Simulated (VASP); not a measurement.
# TaAs (I4_1md) in VASP: further runs, part 2 of 3

VASP 6.6.1. The steps go on from the part before.

## 3. Single point, PBEsol

This run uses another cell than the first one, of 17.02 Å³/atom, 1.010 times its volume.

Contents of INCAR:

```
SYSTEM = TaAs
PREC     = Accurate       ! precision mode
ENCUT    = 520            ! plane-wave cutoff, eV
EDIFF    = 1E-6           ! SCF threshold, eV
ISMEAR   = -1             ! smearing method
SIGMA    = 0.05           ! smearing width, eV
LREAL    = .False.        ! projectors in reciprocal space
LASPH    = .True.         ! aspherical terms in the spheres
NELM     = 80             ! most SCF steps
ALGO     = Normal         ! electronic algorithm
ISIF     = 2              ! what is computed and relaxed
LWAVE    = .False.        ! write WAVECAR
LCHARG   = .False.        ! write CHGCAR
GGA      = PS             ! functional
NBANDS   = 24             ! bands
```

Contents of KPOINTS:

```
regular mesh
0
Gamma
  11 11 11
  0 0 0
```

Contents of POSCAR:

```
TaAs
1.0
   -1.7143019439      1.7143019439      5.7923254423
    1.7143019439     -1.7143019439      5.7923254423
    1.7143019439      1.7143019439     -5.7923254423
Ta As
2 2
Direct
    0.5003161491      0.5003161491      0.0000000000
    0.2503161491      0.7503161491      0.5000000000
    0.0822832709      0.0822832709      0.0000000000
    0.8322832709      0.3322832709      0.5000000000
```

Potentials or basis: VASP PAW PBE potentials, release 64 (Ta_pv, As).

Started as:

```bash
> cat potpaw_PBE.64/Ta_pv/POTCAR potpaw_PBE.64/As/POTCAR > POTCAR
> mpirun -np 1 vasp_std > vasp.out
```

OUTCAR:

```text
SYSTEM = TaAs
   PREC = Accurate
   ENCUT = 520
   EDIFF = 1E-6
   ISMEAR = -1
   LREAL = .False.
   LASPH = .True.
   NELM = 80
   ISIF = 2
   GGA = PS

 ion  position               nearest neighbor table
   1  0.500  0.500  0.000-   4 2.59   4 2.59   3 2.60   3 2.60   3 2.60   3 2.60   2 3.37   2 3.37
                             2 3.37   2 3.37
   2  0.250  0.750  0.500-   3 2.59   3 2.59   4 2.60   4 2.60   4 2.60   4 2.60   1 3.37   1 3.37
                             1 3.37   1 3.37
   3  0.082  0.082  0.000-   2 2.59   2 2.59   1 2.60   1 2.60   1 2.60   1 2.60
   4  0.832  0.332  0.500-   1 2.59   1 2.59   2 2.60   2 2.60   2 2.60   2 2.60

  LATTYP: Found a body centered tetragonal cell.
 ALAT       =     3.4286038878
 C/A-ratio  =     3.3788245197

  Lattice vectors:

 A1 = (  -1.7143019439,   1.7143019439,   5.7923254423)
 A2 = (   1.7143019439,  -1.7143019439,   5.7923254423)
 A3 = (   1.7143019439,   1.7143019439,  -5.7923254423)

Analysis of symmetry for initial positions (statically):
=====================================================================
 Subroutine PRICEL returns:
 Original cell was already a primitive cell.

 Routine SETGRP: Setting up the symmetry group for a
 body centered tetragonal supercell.

 Subroutine GETGRP returns: Found  8 space group operations
 (whereof  4 operations were pure point group operations)
 out of a pool of 16 trial point group operations.

The static configuration has the point symmetry C_2v.
 The point group associated with its full space group is C_4v.

Analysis of symmetry for dynamics (positions and initial velocities):
=====================================================================
 Subroutine PRICEL returns:
 Original cell was already a primitive cell.

 Routine SETGRP: Setting up the symmetry group for a
[... 125 lines left out ...]
   EFERMI =   0.00;   METHOD = LEGACY
   ISMEAR =    -1;   SIGMA  =   0.05  broadening in eV -4-tet -1-fermi 0-gaus
   EFERMI_NEDOS =   21; number of points for ismear=-14 and -15
   IALGO  =     38    algorithm
   IMIX   =      4    mixing-type and parameters
     AMIX     =   0.40;   BMIX     =  1.00
     AMIX_MAG =   1.60;   BMIX_MAG =  1.00
  volume/ion in A,a.u.               =      17.02       114.87
  Fermi-wavevector in a.u.,A,eV,Ry     =   1.272806  2.405255 22.041924  1.620036
  Thomas-Fermi vector in A             =   2.405664
   LORBIT       =      0    0 simple, 1 ext, 2 COOP (PROOUT), +10 PAW based schemes
   GGA     = PS    functional components
   LHFCALC =     F    Hartree Fock is set to
   AEXX    =    0.0000 exact exchange contribution
   IVDW    =     0    specifies the selected vdW correction
   LEPSILON=     F    determine dielectric tensor
   LRPA    =     F    only Hartree local field effects (RPA)
 non-spin polarized calculation
  energy-cutoff  :      520.00
  volume of cell :       68.09
 maximum number of plane-waves:      1849
   NGX = 23   NGY = 23   NGZ = 23

 number of electron      32.0000001 magnetization

 Free energy of the ion-electron system (eV)
  ---------------------------------------------------
  ext. energy  EPLUGINS =         0.00000000
  ---------------------------------------------------
  free energy    TOTEN  =       -37.72786818 eV

  energy without entropy =      -37.72327416  energy(sigma->0) =      -37.72557117

 E-fermi :   7.0210     XC(G=0): -12.1187

 val. band max:        7.0038091711   @ k =  -0.0909  -0.4545   0.0909
 cond. band min:       7.0293421127   @ k =  -0.0909  -0.4545   0.0909
 fundamental gap:      0.0255329416
 Fermi energy:         7.0210316666

 k-point     1 :       0.0000    0.0000    0.0000
  band No.  band energies     occupation
      1     -27.8575      2.00000
      2     -27.8072      2.00000
      3     -27.8072      2.00000
      4     -27.6499      2.00000
      5     -27.6499      2.00000
      6     -27.5900      2.00000
[... 637 lines left out ...]
     23      11.1895      0.00000
     24      12.6025      0.00000

 [... further k-points ...]

------------------------ aborting loop because EDIFF is reached ----------------------------------------

  FORCE on cell =-STRESS in cart. coord.  units (eV):
  Direction    XX          YY          ZZ          XY          YZ          ZX
  --------------------------------------------------------------------------------------
  -------------------------------------------------------------------------------------
  Total        0.3053186      0.3053186      0.2414736      0.0000000      0.0000000      0.0000000
  in kB        7.1841641      7.1841641      5.6818887      0.0000000      0.0000000      0.0000000
  external PRESSURE =       6.6834057 kB  Pullay stress =       0.0000000 kB

 VOLUME and BASIS-vectors are now :
 -----------------------------------------------------------------------------
  energy-cutoff  :      520.00
  volume of cell :       68.09
      direct lattice vectors                 reciprocal lattice vectors
    -1.714301944  1.714301944  5.792325442     0.000000000  0.291663905  0.086321117
     1.714301944 -1.714301944  5.792325442     0.291663905  0.000000000  0.086321117
     1.714301944  1.714301944 -5.792325442     0.291663905  0.291663905  0.000000000

 POSITION                                       TOTAL-FORCE (eV/Angst)
 -----------------------------------------------------------------------------------
      0.00000      0.00000      5.79599         0.000000     -0.000000      0.001183
      1.71430      0.00000      2.89983        -0.000000      0.000000      0.001183
      0.00000      0.00000      0.95322         0.000000      0.000000     -0.001183
      0.00000      1.71430      3.84939         0.000000      0.000000     -0.001183
 -----------------------------------------------------------------------------------
    total drift:                                0.000000      0.000000      0.000227

  FREE ENERGIE OF THE ION-ELECTRON SYSTEM (eV)
  ---------------------------------------------------
  free  energy   TOTEN  =       -37.7278681809 eV

  energy  without entropy=      -37.7232741600  energy(sigma->0) =      -37.72557117
```

OSZICAR:

```text
N       E                     dE             d eps       ncg     rms          rms(c)
DAV:   1     0.237624000556E+03    0.23762E+03   -0.16375E+04  6048   0.129E+03
DAV:   2    -0.296156083267E+02   -0.26724E+03   -0.25557E+03  7088   0.353E+02
DAV:   3    -0.393972331730E+02   -0.97816E+01   -0.95348E+01  7952   0.610E+01
DAV:   4    -0.395246729652E+02   -0.12744E+00   -0.12730E+00  6792   0.705E+00
DAV:   5    -0.395261054960E+02   -0.14325E-02   -0.14321E-02  7992   0.668E-01    0.223E+01
DAV:   6    -0.378637025611E+02    0.16624E+01   -0.38654E+00  7208   0.125E+01    0.957E+00
DAV:   7    -0.377473134418E+02    0.11639E+00   -0.41499E-01  8000   0.413E+00    0.268E+00
DAV:   8    -0.377281286217E+02    0.19185E-01   -0.32205E-02  6824   0.867E-01    0.232E-01
DAV:   9    -0.377278990042E+02    0.22962E-03   -0.25082E-03  7584   0.270E-01    0.111E-01
DAV:  10    -0.377278743055E+02    0.24699E-04   -0.25521E-04  7184   0.127E-01    0.192E-02
DAV:  11    -0.377278703179E+02    0.39877E-05   -0.11852E-05  7752   0.224E-02    0.118E-02
DAV:  12    -0.377278681439E+02    0.21740E-05   -0.36201E-06  6864   0.141E-02    0.117E-03
DAV:  13    -0.377278681809E+02   -0.36980E-07   -0.13177E-07  3936   0.250E-03
   1 F= -.37727868E+02 E0= -.37725571E+02  d E =-.459402E-02
```

stdout:

```text
POSCAR found type information on POSCAR TaAs
 POSCAR found :  2 types and       4 ions
 scaLAPACK will be used
 -----------------------------------------------------------------------------
|                                                                             |
|                                                                             |
|     You enforced a specific xc type in the INCAR file but a different       |
|     I HOPE YOU KNOW WHAT YOU ARE DOING!                                     |
|                                                                             |
 -----------------------------------------------------------------------------

 LDA part: xc-table for (Slater+PW92), standard interpolation
 POSCAR, INCAR and KPOINTS ok, starting setup
 FFT: planning ... GRIDC
 FFT: planning ... GRID_SOFT
 FFT: planning ... GRID
 WAVECAR not read
 entering main loop
```

It took 5.4 min on 1 thread of Intel Xeon Platinum 8259CL at 2.50GHz (Skylake/Cascade Lake), shared host; peak memory 0.44 GiB.

Results:

| Property | Result |
| --- | --- |
| Free energy | -37.7279 eV |
| Pressure | 0.7 GPa |
| Band gap on the k mesh | zero (band 16 reaches 7.05 eV, above the bottom of band 17 at 7.03 eV) |

Stress tensor (GPa, compression positive):
```
0.72 0.00 0.00
0.00 0.72 0.00
0.00 0.00 0.57
```

Caveat: the PAW data sets were made with another functional, which shifts forces and pressure a little; spin-orbit coupling is left out, which moves the levels of the heavy elements.

(Continued in part 3 of 3.)
